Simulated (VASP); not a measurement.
# TePt (P6_3/mmc) in VASP: a series of runs

Runs on TePt. Level: LDA. Tasks: single point.

Program: VASP 6.6.1. These are calculated values, not measurements. Logs are shortened: lines on timing, memory, paths and dates and some standing lists are left out, and cuts for length are marked.

### Step 1. The cell of the first run

It takes space group P6_3/mmc (No. 194, hexagonal). The conventional cell has a = 4.254 Å, b = 4.254 Å, c = 5.576 Å, α = 90.00°, β = 90.00°, γ = 120.00°. Te (site symmetry -6m2) has 6 Pt at 2.82 Å and 6 Te at 3.72 Å within 3.8 Å. Pt (site symmetry -3m) has 2 Pt at 2.79 Å and 6 Te at 2.82 Å within 3.7 Å.

### Step 2. Single point, LDA, collinear spin (21.84 Å³/atom)

Contents of INCAR:

```
SYSTEM = TePt
  ALGO = Normal
  EDIFF = 1E-6
  ENCUT = 520
  GGA = CA
  ISIF = 2
  ISMEAR = 0
  ISPIN = 2
  LASPH = .TRUE.
  LCHARG = .TRUE.
  LELF = .TRUE.
  LMAXMIX = 4
  LORBIT = 11
  LREAL = .FALSE.
  LVHAR = .TRUE.
  LWAVE = .FALSE.
  MAGMOM = 0 0 0.312 0.312
  NBANDS = 28
  NELM = 150
  NUPDOWN = 0.625
  PREC = Accurate
  SIGMA = 0.15
```

Contents of KPOINTS:

```
k-points
0
G
  12 12 8
  0 0 0
```

Contents of POSCAR:

```
TePt
1.0
    4.2535368066      0.0000000000      0.0000000000
   -2.1267684033      3.6836709304      0.0000000000
    0.0000000000      0.0000000000      5.5764926886
Te Pt
2 2
Direct
    0.3333333333      0.6666666667      0.2500000000
    0.6666666667      0.3333333333      0.7500000000
    0.0000000000      0.0000000000      0.0000000000
    0.0000000000      0.0000000000      0.5000000000
```

Potentials or basis: VASP PAW LDA potentials, release 64 (Te, Pt).

Command:

```console
$ cat potpaw_LDA.64/Te/POTCAR potpaw_LDA.64/Pt/POTCAR > POTCAR
$ mpirun -np 1 vasp_std > vasp.out
```

OUTCAR:

```text
SYSTEM = TePt
   EDIFF = 1E-6
   ENCUT = 520
   GGA = CA
   ISIF = 2
   ISMEAR = 0
   ISPIN = 2
   LASPH = .TRUE.
   LORBIT = 11
   LREAL = .FALSE.
   NELM = 150
   NUPDOWN = 0.625
   PREC = Accurate

 ion  position               nearest neighbor table
   1  0.333  0.667  0.250-   3 2.82   4 2.82   3 2.82   4 2.82   3 2.82   4 2.82
   2  0.667  0.333  0.750-   3 2.82   4 2.82   3 2.82   4 2.82   3 2.82   4 2.82
   3  0.000  0.000  0.000-   4 2.79   4 2.79   1 2.82   2 2.82   1 2.82   2 2.82   2 2.82   1 2.82

   4  0.000  0.000  0.500-   3 2.79   3 2.79   1 2.82   2 2.82   1 2.82   2 2.82   2 2.82   1 2.82

  LATTYP: Found a hexagonal cell.
 ALAT       =     4.2535368066
 C/A-ratio  =     1.3110249052

  Lattice vectors:

 A1 = (   4.2535368066,   0.0000000000,   0.0000000000)
 A2 = (  -2.1267684033,   3.6836709304,   0.0000000000)
 A3 = (   0.0000000000,   0.0000000000,   5.5764926886)

Analysis of symmetry for initial positions (statically):
=====================================================================
 Subroutine PRICEL returns:
 Original cell was already a primitive cell.

 Routine SETGRP: Setting up the symmetry group for a
 hexagonal supercell.

 Subroutine GETGRP returns: Found 24 space group operations
 (whereof 12 operations were pure point group operations)
 out of a pool of 24 trial point group operations.

The static configuration has the point symmetry D_3d.
 The point group associated with its full space group is D_6h.

Analysis of symmetry for dynamics (positions and initial velocities):
=====================================================================
 Subroutine PRICEL returns:
 Original cell was already a primitive cell.

 Routine SETGRP: Setting up the symmetry group for a
 hexagonal supercell.

 Subroutine GETGRP returns: Found 24 space group operations
 (whereof 12 operations were pure point group operations)
 out of a pool of 24 trial point group operations.

The dynamic configuration has the point symmetry D_3d.
 The point group associated with its full space group is D_6h.

Analysis of structural, dynamic, and magnetic symmetry:
=====================================================================
 Subroutine PRICEL returns:
 Original cell was already a primitive cell.

 Routine SETGRP: Setting up the symmetry group for a
 hexagonal supercell.

 Subroutine GETGRP returns: Found 24 space group operations
 (whereof 12 operations were pure point group operations)
 out of a pool of 24 trial point group operations.

The overall configuration has the point symmetry D_3d.
 The point group associated with its full space group is D_6h.

 Subroutine INISYM returns: Found 24 space group operations
 (whereof 12 operations are pure point group operations),
 and found     1 'primitive' translations

----------------------------------------------------------------------------------------

                                     Primitive cell

  volume of cell :      87.3760

  direct lattice vectors                    reciprocal lattice vectors
     4.253536807  0.000000000  0.000000000     0.235098471  0.135734166  0.000000000
    -2.126768403  3.683670930  0.000000000     0.000000000  0.271468331  0.000000000
     0.000000000  0.000000000  5.576492689     0.000000000  0.000000000  0.179324184

  length of vectors
     4.253536807  4.253536807  5.576492689     0.271468331  0.271468331  0.179324184

  position of ions in fractional coordinates (direct lattice)
     0.333333333  0.666666667  0.250000000
     0.666666667  0.333333333  0.750000000
     0.000000000  0.000000000  0.000000000
     0.000000000  0.000000000  0.500000000

  ion indices of the primitive-cell ions
   primitive index   ion index
                 1           1
                 2           2
                 3           3
                 4           4

----------------------------------------------------------------------------------------

 KPOINTS: k-points

Automatic generation of k-mesh.
 Grid dimensions read from file:
 generate k-points for:   12   12    8

 Generating k-lattice:

  Cartesian coordinates                     Fractional coordinates (reciprocal lattice)
     0.019591539  0.011311180  0.000000000     0.083333333 -0.000000000  0.000000000
     0.000000000  0.022622361  0.000000000     0.000000000  0.083333333  0.000000000
     0.000000000  0.000000000  0.022415523     0.000000000  0.000000000  0.125000000

  Length of vectors
     0.022622361  0.022622361  0.022415523

  Shift w.r.t. Gamma in fractional coordinates (k-lattice)
     0.000000000  0.000000000  0.000000000

 Subroutine IBZKPT returns following result:
 ===========================================

 Found     95 irreducible k-points:

 Following reciprocal coordinates:
            Coordinates               Weight
  0.000000  0.000000  0.000000      1.000000
  0.083333  0.000000  0.000000      6.000000
  0.166667  0.000000  0.000000      6.000000
  0.250000  0.000000  0.000000      6.000000
  0.333333  0.000000  0.000000      6.000000
  0.416667  0.000000  0.000000      6.000000
[... 16 lines left out ...]
  0.250000  0.000000  0.125000     12.000000
  0.333333  0.000000  0.125000     12.000000
 [... further k-points ...]
   k-points           NKPTS =     95   k-points in BZ     NKDIM =     95   number of bands    NBANDS=     28
   number of dos      NEDOS =    301   number of ions     NIONS =      4
   total plane-waves  NPLWV =  43008
   dimension x,y,z NGX =    32 NGY =   32 NGZ =   42
   dimension x,y,z NGXF=    64 NGYF=   64 NGZF=   84
   ions per type =               2   2
   NGX,Y,Z   is equivalent  to a cutoff of  12.51, 12.51, 12.52 a.u.
   NGXF,Y,Z  is equivalent  to a cutoff of  25.01, 25.01, 25.04 a.u.
 SYSTEM =  TePt
   PREC   = accura    normal or accurate (medium, high low for compatibility)
   ISTART =      0    job   : 0-new  1-cont  2-samecut
   ICHARG =      2    charge: 1-file 2-atom 10-const
   ISPIN  =      2    spin polarized calculation?
   LNONCOLLINEAR =      F non collinear calculations
   LSORBIT =      F    spin-orbit coupling
   LASPH  =      T    aspherical Exc in radial PAW
   ENCUT  =  520.0 eV  38.22 Ry    6.18 a.u.   7.91  7.91 10.37*2*pi/ulx,y,z
   NELM   =    150;   NELMIN=  2; NELMDL= -5     # of ELM steps
   EDIFF  = 0.1E-05   stopping-criterion for ELM
   LREAL  =      F    real-space projection
   EDIFFG = 0.1E-04   stopping-criterion for IOM
   NSW    =      0    number of steps for IOM
   IBRION =     -1    ionic relax: 0-MD 1-quasi-New 2-CG
   NFREE  =      0    steps in history (QN), initial steepest desc. (CG)
   ISIF   =      2    stress and relaxation
   ISYM   =      2    0-nonsym 1-usesym 2-fastsym
   POTIM  = 0.5000    time-step for ionic-motion
   TEBEG  =    0.0;   TEEND  =   0.0 temperature during run
   PSTRESS=    0.0 pullay stress
   NELECT =      32.0000    total number of electrons
   NUPDOWN=       0.6250    fix difference up-down
   EMIN   =  10.00;   EMAX   =-10.00  energy-range for DOS
   EFERMI =   0.00;   METHOD = LEGACY
   ISMEAR =     0;   SIGMA  =   0.15  broadening in eV -4-tet -1-fermi 0-gaus
   EFERMI_NEDOS =   21; number of points for ismear=-14 and -15
   IALGO  =     38    algorithm
   IMIX   =      4    mixing-type and parameters
     AMIX     =   0.40;   BMIX     =  1.00
     AMIX_MAG =   1.60;   BMIX_MAG =  1.00
  volume/ion in A,a.u.               =      21.84       147.41
  Fermi-wavevector in a.u.,A,eV,Ry     =   1.171280  2.213398 18.665793  1.371897
  Thomas-Fermi vector in A             =   2.307726
   LORBIT       =     11    0 simple, 1 ext, 2 COOP (PROOUT), +10 PAW based schemes
   GGA     = CA    functional components
   LHFCALC =     F    Hartree Fock is set to
   AEXX    =    0.0000 exact exchange contribution
   IVDW    =     0    specifies the selected vdW correction
   LEPSILON=     F    determine dielectric tensor
   LRPA    =     F    only Hartree local field effects (RPA)
 spin polarized calculation
 Gauss-broadening in eV      SIGMA  =   0.15
  energy-cutoff  :      520.00
  volume of cell :       87.38
 maximum number of plane-waves:      2385
 NGX is ok and might be reduce to    32

 number of electron      32.0000000 magnetization       0.6250002

 Free energy of the ion-electron system (eV)
  ---------------------------------------------------
  ext. energy  EPLUGINS =         0.00000000
  ---------------------------------------------------
  free energy    TOTEN  =       -23.38142980 eV

  energy without entropy =      -23.35703878  energy(sigma->0) =      -23.36923429

 E-fermi :   8.9334     XC(G=0): -11.3325

 val. band max:        9.4028759764   @ k =   0.2500   0.1667   0.3750
 cond. band min:       8.9354350363   @ k =   0.2500   0.1667   0.0000
 fundamental gap:     -0.4674409401
 Fermi energy:         9.4090904099

 spin component 1

 k-point     1 :       0.0000    0.0000    0.0000
  band No.  band energies     occupation
      1      -4.7527      1.00000
      2      -2.1340      1.00000
      3       2.1044      1.00000
      4       3.1431      1.00000
      5       3.1431      1.00000
      6       3.7013      1.00000
[... 20 lines left out ...]
     27      17.6411      0.00000
[... 691 lines left out ...]
      6       4.1533      1.00000
[... 20 lines left out ...]
     27      19.8490      0.00000
     28      20.0212      0.00000

 [... further k-points ...]

 spin component 2

 k-point     1 :       0.0000    0.0000    0.0000
  band No.  band energies     occupation
      1      -4.6758      1.00000
      2      -2.0536      1.00000
      3       2.1823      1.00000
      4       3.2286      1.00000
      5       3.2286      1.00000
      6       3.7909      1.00000
[... 20 lines left out ...]
     27      17.7222      0.00000
[... 691 lines left out ...]
      6       4.2367      1.00000
[... 20 lines left out ...]
     27      19.9127      0.00000
     28      20.0920      0.00000

 [... further k-points ...]

------------------------ aborting loop because EDIFF is reached ----------------------------------------

  FORCE on cell =-STRESS in cart. coord.  units (eV):
  Direction    XX          YY          ZZ          XY          YZ          ZX
  --------------------------------------------------------------------------------------
  -------------------------------------------------------------------------------------
  Total       -2.5215453     -2.5215453     -2.8121820      0.0000000      0.0000000      0.0000000
  in kB      -46.2365255    -46.2365255    -51.5658108      0.0000000      0.0000000      0.0000000
  external PRESSURE =     -48.0129539 kB  Pullay stress =       0.0000000 kB

 VOLUME and BASIS-vectors are now :
 -----------------------------------------------------------------------------
  energy-cutoff  :      520.00
  volume of cell :       87.38
      direct lattice vectors                 reciprocal lattice vectors
     4.253536807  0.000000000  0.000000000     0.235098471  0.135734166  0.000000000
    -2.126768403  3.683670930  0.000000000     0.000000000  0.271468331  0.000000000
     0.000000000  0.000000000  5.576492689     0.000000000  0.000000000  0.179324184

 POSITION                                       TOTAL-FORCE (eV/Angst)
 -----------------------------------------------------------------------------------
     -0.00000      2.45578      1.39412         0.000000      0.000000      0.000000
      2.12677      1.22789      4.18237        -0.000000     -0.000000      0.000000
      0.00000      0.00000      0.00000        -0.000000      0.000000      0.000000
      0.00000      0.00000      2.78825        -0.000000      0.000000      0.000000
 -----------------------------------------------------------------------------------
    total drift:                               -0.000000      0.000000      0.000000

  FREE ENERGIE OF THE ION-ELECTRON SYSTEM (eV)
  ---------------------------------------------------
  free  energy   TOTEN  =       -23.3814297976 eV

  energy  without entropy=      -23.3570387785  energy(sigma->0) =      -23.36923429

 total charge

# of ion       s       p       d       tot
------------------------------------------
    1        1.420   1.776   0.097   3.293
    2        1.420   1.776   0.097   3.293
    3        0.618   0.485   8.198   9.301
    4        0.618   0.485   8.198   9.301
--------------------------------------------------
tot          4.075   4.523  16.590  25.187

 magnetization (x)

# of ion       s       p       d       tot
------------------------------------------
    1        0.013   0.072   0.003   0.089
    2        0.013   0.072   0.003   0.089
    3        0.007   0.018   0.133   0.158
    4        0.007   0.018   0.133   0.158
--------------------------------------------------
tot          0.041   0.180   0.272   0.494
```

Run time: 8.5 min. Hardware: 1 thread of Intel Xeon 8259CL, shared host; peak memory 0.43 GiB.

Results:

```
Free energy                                           : -23.3814 eV
Pressure                                              : -4.8 GPa
Net moment                                            : 0.63 μB per cell
Site moments                                          : Te +0.09; Pt +0.16 μB
Valence electrons inside the program's atomic spheres : Te 3.29; Pt 9.30
```

Caveat: the cell stands under tension; spin-orbit coupling is left out, which moves the levels of the heavy elements; the total moment is fixed, so each spin has its own Fermi level and the state may be an excited one.

### Step 3. Single point, LDA, collinear spin (20.16 Å³/atom)

This run uses another cell than the first one, of 20.16 Å³/atom.

Contents of INCAR:

```
SYSTEM = TePt
PREC = Accurate
ENCUT = 520
EDIFF = 1E-7
ISMEAR = 0
SIGMA = 0.15
LREAL = .FALSE.
LASPH = .TRUE.
NELM = 150
ALGO = Normal
ISIF = 2
LWAVE = .FALSE.
LCHARG = .TRUE.
ISPIN = 2
MAGMOM = 0 0 0.312 0.312
LORBIT = 11
NUPDOWN = 0.625
LMAXMIX = 4
LELF = .TRUE.
LVHAR = .TRUE.
NBANDS = 28
```

Contents of KPOINTS:

```
regular mesh
0
G
  12 12 8
  0 0 0
```

Contents of POSCAR:

```
TePt
1.0
    4.1415702800      0.0000000000      0.0000000000
   -2.0707851400      3.5867050741      0.0000000000
    0.0000000000      0.0000000000      5.4297017838
Te Pt
2 2
Direct
    0.3333333333      0.6666666667      0.2500000000
    0.6666666667      0.3333333333      0.7500000000
    0.0000000000      0.0000000000      0.0000000000
    0.0000000000      0.0000000000      0.5000000000
```

Potentials or basis: VASP PAW LDA potentials, release 64 (Te, Pt).

Command:

```console
$ cat potpaw_LDA.64/Te/POTCAR potpaw_LDA.64/Pt/POTCAR > POTCAR
$ mpirun -np 1 vasp_std > vasp.out
```

Wall time 2.4 min (1 thread of AMD EPYC 9R45 (Zen 5), shared host); peak memory 0.37 GiB.

It converged, with:

- Free energy: -23.3507 eV
- Pressure: 7.1 GPa
- Net moment: 0.62 μB per cell
- Site moments: Te +0.09; Pt +0.16 μB
- Valence electrons inside the program's atomic spheres: Te 3.36; Pt 9.49

Stress tensor (GPa, compression positive):
```
7.00 0.00 0.00
0.00 7.00 0.00
0.00 0.00 7.35
```

Caveat: the cell stands under pressure; spin-orbit coupling is left out, which moves the levels of the heavy elements; the total moment is fixed, so each spin has its own Fermi level and the state may be an excited one.

(Part 1 of 2 ends here.)
